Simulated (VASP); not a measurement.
# MgO (Fm-3m) in VASP: a series of runs

MgO is run at these levels: LDA; tasks: relaxation of cell and atoms, single point.

All numbers are computed with VASP 6.6.1; they aren't measurements. Logs are shortened: lines on timing, memory, paths and dates and some standing lists are left out, and cuts for length are marked.

### Step 1. The cell of the first run

Symmetry: Fm-3m, No. 225, cubic system. The conventional cell has a = 4.194 Å, b = 4.194 Å, c = 4.194 Å, α = 90.00°, β = 90.00°, γ = 90.00°. Mg (site symmetry m-3m) has 6 O at 2.10 Å within 2.8 Å. Within 2.8 Å of O (site symmetry m-3m) lie 6 Mg at 2.10 Å.

### Step 2. Relaxation of cell and atoms, LDA

Input file INCAR:

```
ALGO     = Normal         # electronic algorithm
EDIFF    = 1E-7           # SCF threshold, eV
EDIFFG   = -0.002         # ionic threshold
ENCUT    = 600            # plane-wave cutoff, eV
GGA      = CA             # functional
GGA_COMPAT= False        
IBRION   = 2              # ionic algorithm
ISIF     = 3              # what is computed and relaxed
ISMEAR   = 0              # smearing method
LASPH    = True           # aspherical terms in the spheres
LCHARG   = False          # write CHGCAR
LREAL    = False          # projectors in reciprocal space
LWAVE    = False          # write WAVECAR
NELM     = 120            # most SCF steps
NELMIN   = 4            
NSW      = 100            # ionic steps
PREC     = Accurate       # precision mode
SIGMA    = 0.02           # smearing width, eV
```

Input file KPOINTS:

```
k-points
0
Gamma
  10 10 10
```

Input file POSCAR:

```
MgO
1.0
    0.0000000000      2.0970013900      2.0970013900
    2.0970013900      0.0000000000      2.0970013900
    2.0970013900      2.0970013900      0.0000000000
Mg O
1 1
Direct
    0.0000000000      0.0000000000      0.0000000000
    0.5000000000      0.5000000000      0.5000000000
```

Potentials or basis: VASP PAW LDA potentials, release 64 (Mg, O).

Command:

```bash
$ cat potpaw_LDA.64/Mg/POTCAR potpaw_LDA.64/O/POTCAR > POTCAR
$ mpirun -np 1 vasp_std > vasp.out
```

OUTCAR:

```text
EDIFF = 1E-7
   EDIFFG = -0.002
   ENCUT = 600
   GGA = CA
   IBRION = 2
   ISIF = 3
   ISMEAR = 0
   LASPH = True
   LREAL = False
   NELM = 120
   NELMIN = 4
   NSW = 100
   PREC = Accurate

 ion  position               nearest neighbor table
   1  0.000  0.000  0.000-   2 2.10   2 2.10   2 2.10   2 2.10   2 2.10   2 2.10
   2  0.500  0.500  0.500-   1 2.10   1 2.10   1 2.10   1 2.10   1 2.10   1 2.10

  LATTYP: Found a face centered cubic cell.
 ALAT       =     4.1940027800

  Lattice vectors:

 A1 = (   0.0000000000,   2.0970013900,   2.0970013900)
 A2 = (   2.0970013900,   0.0000000000,   2.0970013900)
 A3 = (   2.0970013900,   2.0970013900,   0.0000000000)

Analysis of symmetry for initial positions (statically):
=====================================================================
 Subroutine PRICEL returns:
 Original cell was already a primitive cell.

 Routine SETGRP: Setting up the symmetry group for a
 face centered cubic supercell.

 Subroutine GETGRP returns: Found 48 space group operations
 (whereof 48 operations were pure point group operations)
 out of a pool of 48 trial point group operations.

The static configuration has the point symmetry O_h .

Analysis of symmetry for dynamics (positions and initial velocities):
=====================================================================
 Subroutine PRICEL returns:
 Original cell was already a primitive cell.

 Routine SETGRP: Setting up the symmetry group for a
 face centered cubic supercell.

 Subroutine GETGRP returns: Found 48 space group operations
 (whereof 48 operations were pure point group operations)
 out of a pool of 48 trial point group operations.

The dynamic configuration has the point symmetry O_h .

 Subroutine INISYM returns: Found 48 space group operations
 (whereof 48 operations are pure point group operations),
 and found     1 'primitive' translations

----------------------------------------------------------------------------------------

                                     Primitive cell

  volume of cell :      18.4428

  direct lattice vectors                    reciprocal lattice vectors
     0.000000000  2.097001390  2.097001390    -0.238435703  0.238435703  0.238435703
     2.097001390  0.000000000  2.097001390     0.238435703 -0.238435703  0.238435703
     2.097001390  2.097001390  0.000000000     0.238435703  0.238435703 -0.238435703

  length of vectors
[... 98 lines left out ...]
   EFERMI_NEDOS =   21; number of points for ismear=-14 and -15
   IALGO  =     38    algorithm
   IMIX   =      4    mixing-type and parameters
     AMIX     =   0.40;   BMIX     =  1.00
     AMIX_MAG =   1.60;   BMIX_MAG =  1.00
  volume/ion in A,a.u.               =       9.22        62.23
  Fermi-wavevector in a.u.,A,eV,Ry     =   1.239261  2.341864 20.895389  1.535768
  Thomas-Fermi vector in A             =   2.373752
   LORBIT       =      0    0 simple, 1 ext, 2 COOP (PROOUT), +10 PAW based schemes
   GGA     = CA    functional components
   LHFCALC =     F    Hartree Fock is set to
   AEXX    =    0.0000 exact exchange contribution
   IVDW    =     0    specifies the selected vdW correction
   LEPSILON=     F    determine dielectric tensor
   LRPA    =     F    only Hartree local field effects (RPA)
 conjugate gradient relaxation of ions
 non-spin polarized calculation
 Gauss-broadening in eV      SIGMA  =   0.02
  energy-cutoff  :      600.00
  volume of cell :       18.44
 maximum number of plane-waves:       636
   NGX = 11   NGY = 11   NGZ = 11

--------------------------------------- Ionic step        1  -------------------------------------------

 number of electron       8.0000004 magnetization

 Free energy of the ion-electron system (eV)
  ---------------------------------------------------
  ext. energy  EPLUGINS =         0.00000000
  ---------------------------------------------------
  free energy    TOTEN  =       -13.43790516 eV

  energy without entropy =      -13.43790516  energy(sigma->0) =      -13.43790516

------------------------ aborting loop because EDIFF is reached ----------------------------------------

  FORCE on cell =-STRESS in cart. coord.  units (eV):
  Direction    XX          YY          ZZ          XY          YZ          ZX
  --------------------------------------------------------------------------------------
  -------------------------------------------------------------------------------------
  Total       -0.6942730     -0.6942730     -0.6942730     -0.0000000      0.0000000      0.0000000
  in kB      -60.3135225    -60.3135225    -60.3135225     -0.0000000      0.0000000      0.0000000
  external PRESSURE =     -60.3135225 kB  Pullay stress =       0.0000000 kB
[... 59 lines left out ...]
--------------------------------------- Ionic step        3  -------------------------------------------

 number of electron       7.9999999 magnetization

 Free energy of the ion-electron system (eV)
  ---------------------------------------------------
  ext. energy  EPLUGINS =         0.00000000
  ---------------------------------------------------
  free energy    TOTEN  =       -13.45068742 eV

  energy without entropy =      -13.45068742  energy(sigma->0) =      -13.45068742

 E-fermi :   3.3980     XC(G=0): -11.8314

 val. band max:        3.2618026277   @ k =   0.0000   0.0000   0.0000
 cond. band min:       8.4153993759   @ k =   0.0000   0.0000   0.0000
 fundamental gap:      5.1535967482
 Fermi energy:         3.3979678409

 k-point     1 :       0.0000    0.0000    0.0000
  band No.  band energies     occupation
      1     -14.0049      2.00000
      2       3.2618      2.00000
      3       3.2618      2.00000
      4       3.2618      2.00000
      5       8.4154      0.00000
      6      19.0570      0.00000
      7      19.0570      0.00000
      8      19.0570      0.00000
[... 243 lines left out ...]
 k-point    24 :       0.4000    0.3000    0.0000
  band No.  band energies     occupation
      1     -12.5864      2.00000
      2      -0.5317      2.00000
      3       1.8583      2.00000
      4       2.0960      2.00000
      5      13.0422      0.00000
      6      13.4739      0.00000
      7      17.1129      0.00000
      8      21.7707      0.00000

 [... further k-points ...]

------------------------ aborting loop because EDIFF is reached ----------------------------------------

  FORCE on cell =-STRESS in cart. coord.  units (eV):
  Direction    XX          YY          ZZ          XY          YZ          ZX
  --------------------------------------------------------------------------------------
  -------------------------------------------------------------------------------------
  Total        0.0008026      0.0008026      0.0008026      0.0000000     -0.0000000     -0.0000000
  in kB        0.0723046      0.0723046      0.0723046      0.0000000     -0.0000000     -0.0000000
  external PRESSURE =       0.0723046 kB  Pullay stress =       0.0000000 kB
[... 17 lines left out ...]
  FREE ENERGIE OF THE ION-ELECTRON SYSTEM (eV)
  ---------------------------------------------------
  free  energy   TOTEN  =       -13.4506874212 eV

  energy  without entropy=      -13.4506874212  energy(sigma->0) =      -13.45068742

 reached required accuracy - stopping structural energy minimisation
```

It took 16 s on 1 thread of Intel Xeon 8481C, shared host; peak memory 0.14 GiB.

What came out:

| Property | Result |
| --- | --- |
| Free energy | -13.4507 eV |
| Relaxed volume | 8.89 Å³/atom |
| Relaxed cell | a = 2.930 Å, b = 2.930 Å, c = 2.930 Å, α = 60.00°, β = 60.00°, γ = 60.00° |
| Space group after relaxing (to 0.1 Å) | Fm-3m (No. 225) |
| Energy gained by relaxing | 6.4 meV/atom |
| Ionic steps | 3 |
| Pressure after relaxing | 0.0 GPa |
| Band gap on the k mesh | 5.15 eV |

Step by step:
```
step  energy change (eV)  largest force (eV/Å)  pressure (GPa)  volume (Å³)
   1              0.0000                0.0000           -6.03        18.44
   2             -0.0107                0.0000            2.64        17.53
   3             -0.0128                0.0000            0.01        17.78
```

Final structure:
```xyz
2
Lattice="0.0000 2.0717 2.0717 2.0717 0.0000 2.0717 2.0717 2.0717 0.0000" Properties=species:S:1:pos:R:3 pbc="T T T"
Mg    0.0000    0.0000    0.0000
O     2.0717    2.0717    2.0717
```

### Step 3. Single point, LDA

This run uses another cell than the first one, of 8.99 Å³/atom.

Input file INCAR:

```
SYSTEM = MgO
ALGO = Normal
EDIFF = 1E-6
ENCUT = 600
GGA = CA
GGA_COMPAT = .FALSE.
ISIF = 2
ISMEAR = 0
LASPH = .TRUE.
LCHARG = .TRUE.
LELF = .TRUE.
LREAL = .FALSE.
LVHAR = .TRUE.
LWAVE = .FALSE.
NBANDS = 11
NELM = 120
PREC = Accurate
SIGMA = 0.02
```

Input file KPOINTS:

```
k-points
0
G
  10 10 10
  0 0 0
```

Input file POSCAR:

```
MgO
1.0
    0.0000000000      2.0795793841      2.0795793841
    2.0795793841      0.0000000000      2.0795793841
    2.0795793841      2.0795793841      0.0000000000
Mg O
1 1
Direct
    0.0000000000      0.0000000000      0.0000000000
    0.5000000000      0.5000000000      0.5000000000
```

Potentials or basis: VASP PAW LDA potentials, release 64 (Mg, O).

Command:

```bash
$ cat potpaw_LDA.64/Mg/POTCAR potpaw_LDA.64/O/POTCAR > POTCAR
$ mpirun -np 1 vasp_std > vasp.out
```

OUTCAR:

```text
SYSTEM = MgO
   EDIFF = 1E-6
   ENCUT = 600
   GGA = CA
   ISIF = 2
   ISMEAR = 0
   LASPH = .TRUE.
   LREAL = .FALSE.
   NELM = 120
   PREC = Accurate

 ion  position               nearest neighbor table
   1  0.000  0.000  0.000-   2 2.08   2 2.08   2 2.08   2 2.08   2 2.08   2 2.08
   2  0.500  0.500  0.500-   1 2.08   1 2.08   1 2.08   1 2.08   1 2.08   1 2.08

  LATTYP: Found a face centered cubic cell.
 ALAT       =     4.1591587682

  Lattice vectors:

 A1 = (   0.0000000000,   2.0795793841,   2.0795793841)
 A2 = (   2.0795793841,   0.0000000000,   2.0795793841)
 A3 = (   2.0795793841,   2.0795793841,   0.0000000000)

Analysis of symmetry for initial positions (statically):
=====================================================================
 Subroutine PRICEL returns:
 Original cell was already a primitive cell.

 Routine SETGRP: Setting up the symmetry group for a
 face centered cubic supercell.

 Subroutine GETGRP returns: Found 48 space group operations
 (whereof 48 operations were pure point group operations)
 out of a pool of 48 trial point group operations.

The static configuration has the point symmetry O_h .

Analysis of symmetry for dynamics (positions and initial velocities):
=====================================================================
 Subroutine PRICEL returns:
 Original cell was already a primitive cell.

 Routine SETGRP: Setting up the symmetry group for a
 face centered cubic supercell.

 Subroutine GETGRP returns: Found 48 space group operations
 (whereof 48 operations were pure point group operations)
 out of a pool of 48 trial point group operations.

The dynamic configuration has the point symmetry O_h .

 Subroutine INISYM returns: Found 48 space group operations
 (whereof 48 operations are pure point group operations),
 and found     1 'primitive' translations

----------------------------------------------------------------------------------------

                                     Primitive cell

  volume of cell :      17.9869

  direct lattice vectors                    reciprocal lattice vectors
     0.000000000  2.079579384  2.079579384    -0.240433236  0.240433236  0.240433236
     2.079579384  0.000000000  2.079579384     0.240433236 -0.240433236  0.240433236
     2.079579384  2.079579384  0.000000000     0.240433236  0.240433236 -0.240433236

  length of vectors
     2.940969369  2.940969369  2.940969369     0.416442580  0.416442580  0.416442580

  position of ions in fractional coordinates (direct lattice)
     0.000000000  0.000000000  0.000000000
     0.500000000  0.500000000  0.500000000

  ion indices of the primitive-cell ions
   primitive index   ion index
                 1           1
                 2           2

----------------------------------------------------------------------------------------

 KPOINTS: k-points

Automatic generation of k-mesh.
 Grid dimensions read from file:
 generate k-points for:   10   10   10

 Generating k-lattice:

  Cartesian coordinates                     Fractional coordinates (reciprocal lattice)
    -0.024043324  0.024043324  0.024043324     0.100000000  0.000000000  0.000000000
     0.024043324 -0.024043324  0.024043324     0.000000000  0.100000000  0.000000000
     0.024043324  0.024043324 -0.024043324     0.000000000  0.000000000  0.100000000

  Length of vectors
     0.041644258  0.041644258  0.041644258

  Shift w.r.t. Gamma in fractional coordinates (k-lattice)
     0.000000000  0.000000000  0.000000000

 Subroutine IBZKPT returns following result:
 ===========================================

 Found     47 irreducible k-points:

 Following reciprocal coordinates:
            Coordinates               Weight
  0.000000  0.000000  0.000000      1.000000
  0.100000  0.000000  0.000000      8.000000
  0.200000  0.000000  0.000000      8.000000
  0.300000  0.000000  0.000000      8.000000
  0.400000  0.000000  0.000000      8.000000
  0.500000  0.000000  0.000000      4.000000
[... 16 lines left out ...]
  0.300000  0.300000  0.000000      6.000000
  0.400000  0.300000  0.000000     24.000000
 [... further k-points ...]
   k-points           NKPTS =     47   k-points in BZ     NKDIM =     47   number of bands    NBANDS=     11
   number of dos      NEDOS =    301   number of ions     NIONS =      2
   total plane-waves  NPLWV =  13824
   dimension x,y,z NGX =    24 NGY =   24 NGZ =   24
   dimension x,y,z NGXF=    48 NGYF=   48 NGZF=   48
   ions per type =               1   1
   NGX,Y,Z   is equivalent  to a cutoff of  13.57, 13.57, 13.57 a.u.
   NGXF,Y,Z  is equivalent  to a cutoff of  27.13, 27.13, 27.13 a.u.
 SYSTEM =  MgO
   PREC   = accura    normal or accurate (medium, high low for compatibility)
   ISTART =      0    job   : 0-new  1-cont  2-samecut
   ICHARG =      2    charge: 1-file 2-atom 10-const
   ISPIN  =      1    spin polarized calculation?
   LNONCOLLINEAR =      F non collinear calculations
   LSORBIT =      F    spin-orbit coupling
   LASPH  =      T    aspherical Exc in radial PAW
   ENCUT  =  600.0 eV  44.10 Ry    6.64 a.u.   5.87  5.87  5.87*2*pi/ulx,y,z
   NELM   =    120;   NELMIN=  2; NELMDL= -5     # of ELM steps
   EDIFF  = 0.1E-05   stopping-criterion for ELM
   LREAL  =      F    real-space projection
   EDIFFG = 0.1E-04   stopping-criterion for IOM
   NSW    =      0    number of steps for IOM
   IBRION =     -1    ionic relax: 0-MD 1-quasi-New 2-CG
   NFREE  =      0    steps in history (QN), initial steepest desc. (CG)
   ISIF   =      2    stress and relaxation
   ISYM   =      2    0-nonsym 1-usesym 2-fastsym
   POTIM  = 0.5000    time-step for ionic-motion
   TEBEG  =    0.0;   TEEND  =   0.0 temperature during run
   PSTRESS=    0.0 pullay stress
   NELECT =       8.0000    total number of electrons
   NUPDOWN=      -1.0000    fix difference up-down
   EMIN   =  10.00;   EMAX   =-10.00  energy-range for DOS
   EFERMI =   0.00;   METHOD = LEGACY
   ISMEAR =     0;   SIGMA  =   0.02  broadening in eV -4-tet -1-fermi 0-gaus
   EFERMI_NEDOS =   21; number of points for ismear=-14 and -15
   IALGO  =     38    algorithm
   IMIX   =      4    mixing-type and parameters
     AMIX     =   0.40;   BMIX     =  1.00
     AMIX_MAG =   1.60;   BMIX_MAG =  1.00
  volume/ion in A,a.u.               =       8.99        60.69
  Fermi-wavevector in a.u.,A,eV,Ry     =   1.249643  2.361483 21.246965  1.561608
  Thomas-Fermi vector in A             =   2.383674
   LORBIT       =      0    0 simple, 1 ext, 2 COOP (PROOUT), +10 PAW based schemes
   GGA     = CA    functional components
   LHFCALC =     F    Hartree Fock is set to
   AEXX    =    0.0000 exact exchange contribution
   IVDW    =     0    specifies the selected vdW correction
   LEPSILON=     F    determine dielectric tensor
   LRPA    =     F    only Hartree local field effects (RPA)
 non-spin polarized calculation
 Gauss-broadening in eV      SIGMA  =   0.02
  energy-cutoff  :      600.00
  volume of cell :       17.99
 maximum number of plane-waves:       620
   NGX = 11   NGY = 11   NGZ = 11

 number of electron       8.0000000 magnetization

 Free energy of the ion-electron system (eV)
  ---------------------------------------------------
  ext. energy  EPLUGINS =         0.00000000
  ---------------------------------------------------
  free energy    TOTEN  =       -13.44825303 eV

  energy without entropy =      -13.44825303  energy(sigma->0) =      -13.44825303

 E-fermi :   3.2512     XC(G=0): -11.7759

 val. band max:        3.1719380281   @ k =   0.0000   0.0000   0.0000
 cond. band min:       8.2086412335   @ k =   0.0000   0.0000   0.0000
 fundamental gap:      5.0367032055
 Fermi energy:         3.2512489724

 k-point     1 :       0.0000    0.0000    0.0000
  band No.  band energies     occupation
      1     -14.0325      2.00000
      2       3.1719      2.00000
      3       3.1719      2.00000
      4       3.1719      2.00000
      5       8.2086      0.00000
      6      18.9055      0.00000
      7      18.9055      0.00000
      8      18.9055      0.00000
      9      23.0303      0.00000
     10      24.7213      0.00000
     11      24.7213      0.00000
[... 309 lines left out ...]
 k-point    24 :       0.4000    0.3000    0.0000
  band No.  band energies     occupation
      1     -12.6418      2.00000
      2      -0.5830      2.00000
      3       1.7861      2.00000
      4       2.0205      2.00000
      5      12.8791      0.00000
      6      13.3085      0.00000
      7      16.9001      0.00000
      8      21.5300      0.00000
      9      21.7473      0.00000
     10      28.2095      0.00000
     11      30.6304      0.00000

 [... further k-points ...]

------------------------ aborting loop because EDIFF is reached ----------------------------------------

  FORCE on cell =-STRESS in cart. coord.  units (eV):
  Direction    XX          YY          ZZ          XY          YZ          ZX
  --------------------------------------------------------------------------------------
  -------------------------------------------------------------------------------------
  Total       -0.2194523     -0.2194523     -0.2194523      0.0000000      0.0000000      0.0000000
  in kB      -19.5476303    -19.5476303    -19.5476303      0.0000000      0.0000000      0.0000000
  external PRESSURE =     -19.5476303 kB  Pullay stress =       0.0000000 kB

 VOLUME and BASIS-vectors are now :
 -----------------------------------------------------------------------------
  energy-cutoff  :      600.00
  volume of cell :       17.99
      direct lattice vectors                 reciprocal lattice vectors
     0.000000000  2.079579384  2.079579384    -0.240433236  0.240433236  0.240433236
     2.079579384  0.000000000  2.079579384     0.240433236 -0.240433236  0.240433236
     2.079579384  2.079579384  0.000000000     0.240433236  0.240433236 -0.240433236

 POSITION                                       TOTAL-FORCE (eV/Angst)
 -----------------------------------------------------------------------------------
      0.00000      0.00000      0.00000        -0.000000     -0.000000      0.000000
      2.07958      2.07958      2.07958         0.000000      0.000000     -0.000000
 -----------------------------------------------------------------------------------
    total drift:                               -0.000000     -0.000000      0.000000

  FREE ENERGIE OF THE ION-ELECTRON SYSTEM (eV)
  ---------------------------------------------------
  free  energy   TOTEN  =       -13.4482530296 eV

  energy  without entropy=      -13.4482530296  energy(sigma->0) =      -13.44825303
```

stdout:

```text
POSCAR found type information on POSCAR MgO
 POSCAR found :  2 types and       2 ions
 scaLAPACK will be used
 LDA part: xc-table for (Slater(with rela. corr.)+CA(PZ))
 , standard interpolation
 POSCAR, INCAR and KPOINTS ok, starting setup
 FFT: planning ... GRIDC
 FFT: planning ... GRID_SOFT
 FFT: planning ... GRID
 WAVECAR not read
 entering main loop
```

Run time: 6.5 s. Hardware: 1 thread of Intel Xeon 8481C, shared host; peak memory 0.13 GiB.

Results:

| Quantity | Value |
| --- | --- |
| Free energy | -13.4483 eV |
| Pressure | -2.0 GPa |
| Band gap on the k mesh | 5.04 eV |
